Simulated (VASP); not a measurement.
Wanted: the native input for a VASP 6.6.1 run.

```
Task                   : single point
Functional             : PBEsol
Potentials or basis    : VASP PAW PBE potentials, release 64 (Cs_sv, Pb_d, Br)
Cutoff                 : 400 eV
k mesh                 : 5 × 5 × 4
Occupations            : fermi-dirac, width 0.05 eV
Spin                   : no spin polarisation
Dipole correction      : no
Further INCAR settings : ALGO = Normal; EDIFF = 1e-06; NBANDS = 30
```

The structure of CsPbBr3 lies in POSCAR:

```
CsPbBr3
1.0
    5.8816650000      0.0000000000      0.0000000000
    0.0000000000      5.8816650000      0.0000000000
    0.0000000000      0.0000000000      5.8816650000
Cs Pb Br
1 1 3
Direct
    0.0000000000      0.0000000000      0.0000000000
    0.5000000000      0.5000000000      0.5000000000
    0.5000000000      0.5000000000      0.0000000000
    0.0000000000      0.5000000000      0.5000000000
    0.5000000000      0.0000000000      0.5000000000
```

One way to write it, as run:

INCAR

```
SYSTEM = CsPbBr3
  PREC = Accurate
  ENCUT = 400
  EDIFF = 1E-6
  ISMEAR = -1
  SIGMA = 0.05
  LREAL = .FALSE.
  LASPH = .TRUE.
  NELM = 120
  ALGO = Normal
  ISIF = 2
  LWAVE = .FALSE.
  LCHARG = .FALSE.
  GGA = PS
  NBANDS = 30
  GGA_COMPAT = .FALSE.
```

KPOINTS

```
regular mesh
0
G
  5 5 4
  0 0 0
```

Potentials or basis: VASP PAW PBE potentials, release 64 (Cs_sv, Pb_d, Br).

The run is started by

```sh
$ cat potpaw_PBE.64/Cs_sv/POTCAR potpaw_PBE.64/Pb_d/POTCAR potpaw_PBE.64/Br/POTCAR > POTCAR
$ mpirun -np 1 vasp_std > vasp.out
```

Results of the run:

- Pressure: -0.1 GPa
- Band gap on the k mesh: 2.00 eV

Caveat: the PAW data sets were made with another functional, which shifts forces and pressure a little; spin-orbit coupling is left out, which moves the levels of the heavy elements.

It used 74 s of CPU time on 1 thread of Intel Xeon 8481C, on a shared host.
